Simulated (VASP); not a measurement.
Zn18S17 (a cell with a defect): electric field gradients with r2SCAN

Zn18S17 (a cell with a defect):

```xyz
35
Lattice="5.7180 3.3013 0.0000 -5.7180 3.3013 0.0000 0.0000 0.0000 18.6900" Properties=species:S:1:pos:R:3 pbc="T T T"
Zn    0.0007    0.0004   -0.0043
Zn   -1.9054    3.3015   -0.0051
Zn    1.9065    3.3017   -0.0051
Zn   -0.1112   -0.0642    9.4239
Zn   -1.8182    3.2501    9.4075
Zn    1.9055    3.4030    9.4075
Zn    0.0027    2.2023    3.0837
Zn    3.8142    2.2022    3.0817
Zn   -3.8094    2.2025    3.0837
Zn   -3.8104    4.4026   12.5146
Zn   -0.0021    4.3958   12.5018
Zn   -1.9122    1.1016   12.5018
Zn   -3.8064    4.4049    6.0553
Zn    0.0041    4.4054    6.1807
Zn   -1.9008    1.1022    6.1807
Zn   -0.0027    2.2009   15.5962
Zn    3.8122    2.2010   15.5963
Zn   -3.8133    2.1985   15.5962
S     0.0019    0.0011    2.3549
S    -1.9027    3.3019    2.3543
S     1.9081    3.3039    2.3543
S     0.0108    0.0062   11.6889
S    -1.9221    3.3082   11.6789
S     1.9039    3.2839   11.6789
S     0.0027    2.2048    5.4738
S     3.8191    2.2049    5.4709
S    -3.8073    2.2012    5.4738
S    -3.8136    4.4008   14.8099
S    -0.0013    4.4011   14.8029
S    -1.9072    1.0996   14.8029
S     0.0001    4.3997    8.5263
S    -1.9077    1.1015    8.5263
S     0.0001    2.2012   17.9205
S     3.8130    2.2015   17.9207
S    -3.8117    2.2007   17.9205
```

```json
{"Program": "VASP 6.6.1", "Task": "electric field gradients", "Functional": "r2SCAN", "Potentials or basis": "VASP PAW PBE potentials, release 64 (Zn, S)", "Cutoff": "520 eV", "k mesh": "3 × 3 × 1", "Occupations": "fermi-dirac, width 0.01 eV", "Spin": "collinear spin", "Dipole correction": "no", "Charge": "1", "Further INCAR settings": "LREAL = Auto; ALGO = Normal; EDIFF = 1e-08; NBANDS = 186; NELECT = 317.0"}
```

| Quantity | Value |
| --- | --- |
| Largest force | 0.132 eV/Å |
| Net moment | 1.00 μB per cell |
| Site moments | Zn +0.00, +0.05, +0.03, -0.00 (each value once); S +0.00, +0.01, -0.00, +0.04 (each value once) μB |
| Largest electric field gradient by atom | Zn +9.0, +9.1, +102.5, +97.0, +25.8, -19.4, -19.0, +116.9, +16.4, -5.2 (each value once); S -2.9, -3.1, +26.5, +26.3, +17.8, +17.6, +11.1, +12.6, -26.5, +3.8 (each value once) V/Å² |
| Valence electrons inside the program's atomic spheres | Zn 10.79, 10.73, 10.80, 10.78, 10.76, 10.81 (each value once); S 3.77, 3.76, 3.75 (each value once) |

Forces on the atoms (eV/Å):
```
Zn   0.002  0.001 -0.025
Zn  -0.002 -0.001 -0.028
Zn  -0.002 -0.002 -0.028
Zn  -0.056 -0.032  0.045
Zn   0.058  0.000  0.046
Zn   0.029  0.051  0.046
Zn   0.007  0.015 -0.032
Zn  -0.027 -0.015 -0.030
Zn   0.017 -0.001 -0.032
Zn   0.000  0.000  0.027
Zn  -0.004  0.003 -0.002
Zn   0.000 -0.004 -0.002
Zn   0.013  0.007 -0.131
Zn   0.003 -0.027  0.012
Zn  -0.022  0.016  0.012
Zn   0.000  0.022  0.014
Zn  -0.027 -0.016  0.014
Zn   0.019 -0.011  0.014
S    0.002  0.001  0.016
S   -0.004  0.002  0.018
S    0.000 -0.004  0.018
S   -0.010 -0.006 -0.015
S    0.010 -0.009  0.000
S   -0.003  0.013  0.000
S    0.023 -0.012 -0.004
S   -0.026 -0.015  0.000
S    0.001  0.026 -0.004
S    0.006  0.003  0.005
S    0.000 -0.009 -0.020
S   -0.008  0.004 -0.020
S   -0.003  0.011  0.026
S    0.008 -0.008  0.026
S    0.001 -0.003  0.011
S   -0.003 -0.002  0.011
S   -0.002  0.002  0.011
```

Levels at points of the mesh, in eV from the Fermi level:
Spin up:
```tsv
k point	band 156	band 157	band 158	band 159	band 160	band 161	band 162	band 163
(0.00, 0.00, 0.00)	-1.17	-0.83	-0.83	-0.72	1.98	2.16	2.50	2.50
```
Spin down:
| k point | band 154 | band 155 | band 156 | band 157 | band 158 | band 159 | band 160 | band 161 | band 162 | band 163 |
| --- | --- | --- | --- | --- | --- | --- | --- | --- | --- | --- |
| (0.00, 0.00, 0.00) | -1.20 | -1.17 | -1.17 | -0.83 | -0.83 | 0.06 | 2.06 | 2.28 | 2.82 | 2.85 |

Electric field gradients, principal values (V/Å²):
| atom | least | middle | greatest (by size) |
| --- | --- | --- | --- |
| 1 Zn | -4.490 | -4.515 | 9.006 |
| 2 Zn | -4.437 | -4.672 | 9.109 |
| 3 Zn | -4.439 | -4.670 | 9.109 |
| 4 Zn | -37.082 | -65.416 | 102.499 |
| 5 Zn | -35.009 | -61.983 | 96.992 |
| 6 Zn | -35.004 | -61.982 | 96.986 |
| 7 Zn | -12.417 | -13.338 | 25.755 |
| 8 Zn | -12.495 | -13.290 | 25.784 |
| 9 Zn | -12.421 | -13.338 | 25.759 |
| 10 Zn | 8.955 | 10.405 | -19.360 |
| 11 Zn | 9.074 | 9.918 | -18.991 |
| 12 Zn | 9.072 | 9.915 | -18.987 |
| 13 Zn | -58.349 | -58.566 | 116.915 |
| 14 Zn | -8.038 | -8.385 | 16.423 |
| 15 Zn | -8.035 | -8.390 | 16.425 |
| 16 Zn | 2.456 | 2.745 | -5.200 |
| 17 Zn | 2.534 | 2.654 | -5.188 |
| 18 Zn | 2.452 | 2.745 | -5.197 |
| 19 S | 0.590 | 2.353 | -2.943 |
| 20 S | 0.580 | 2.488 | -3.068 |
| 21 S | 0.579 | 2.489 | -3.068 |
| 22 S | -12.077 | -14.401 | 26.478 |
| 23 S | -12.194 | -14.062 | 26.256 |
| 24 S | -12.193 | -14.062 | 26.256 |
| 25 S | -3.700 | -14.122 | 17.823 |
| 26 S | -3.676 | -13.937 | 17.614 |
| 27 S | -3.700 | -14.123 | 17.824 |
| 28 S | -5.533 | -5.584 | 11.117 |
| 29 S | -6.271 | -6.360 | 12.631 |
| 30 S | -6.271 | -6.360 | 12.631 |
| 31 S | 12.523 | 13.985 | -26.509 |
| 32 S | 12.523 | 13.986 | -26.509 |
| 33 S | -1.854 | -1.937 | 3.791 |
| 34 S | -1.808 | -1.987 | 3.795 |
| 35 S | -1.853 | -1.938 | 3.791 |

It took 15 min on 1 × NVIDIA H100 80GB with 1 thread of AMD EPYC 7R13 Processor (Zen 3), with other jobs on the host, peak memory 2.3 GiB.

Caveat: the cell carries a net charge on a neutralising background, which shifts energy and pressure; the cell is charged against a uniform background, so pressure and absolute levels hang on convention; without QUAD_EFG the Cq values of the log hold for a quadrupole moment of 1 mb, not for the nuclei; the PAW data sets were made with another functional, which shifts forces and pressure a little.
